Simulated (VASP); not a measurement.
TiTe:

```
CELL_PARAMETERS angstrom
3.63109 0.00000 0.00000
0.00000 3.63109 0.00000
0.00000 0.00000 3.63109
ATOMIC_POSITIONS crystal
Ti 0.00000 0.00000 0.00000
Te 0.50000 0.50000 0.50000
```

```yaml
Program: VASP 6.6.1
Task: relaxation of cell and atoms
Functional: PBE-based screened hybrid with 25 % exact exchange
Potentials_or_basis: VASP PAW PBE potentials, release 64 (Ti_sv, Te)
Cutoff: 600 eV
k_mesh: 4 × 4 × 4
Occupations: fermi-dirac, width 0.05 eV
Spin: no spin polarisation
```

At the start: pressure -13.2 GPa; volume 23.94 Å³/atom.

Task: How do energy, volume and symmetry change on relaxing?

Result: Over 3 steps the energy falls by 218.7 meV/atom and the volume is 19.60 Å³/atom (-18.1 %); space group Pm-3m (No. 221, to 0.1 Å) before and after.

The path:
| step | energy change (eV) | largest force (eV/Å) | pressure (GPa) | volume (Å³) |
| --- | --- | --- | --- | --- |
| 1 | 0.0000 | 0.0000 | -13.23 | 47.88 |
| 2 | -0.2983 | 0.0000 | 13.12 | 35.44 |
| 3 | -0.4374 | 0.0000 | -0.03 | 39.20 |

Final structure:
```xyz
2
Lattice="3.3971 0.0000 0.0000 0.0000 3.3971 0.0000 0.0000 0.0000 3.3971" Properties=species:S:1:pos:R:3 pbc="T T T"
Ti    0.0000    0.0000    0.0000
Te    1.6985    1.6985    1.6985
```

Caveat: the k points lie up to 0.46 Å⁻¹ apart in the final cell, too coarse for converged energies and pressures of a metal; the volume moved by over 15 % at a fixed basis, so the end points are rough; the PAW data sets were made with another functional, which shifts forces and pressure a little.

Run time: the VASP run behind this (2 atoms in its input) needed 51 min (wall time) on one MPI rank of Intel Xeon Platinum 8259CL (Skylake/Cascade Lake). Launch command: `mpirun -np 1 vasp_std > vasp.out`. The host was shared with other jobs.
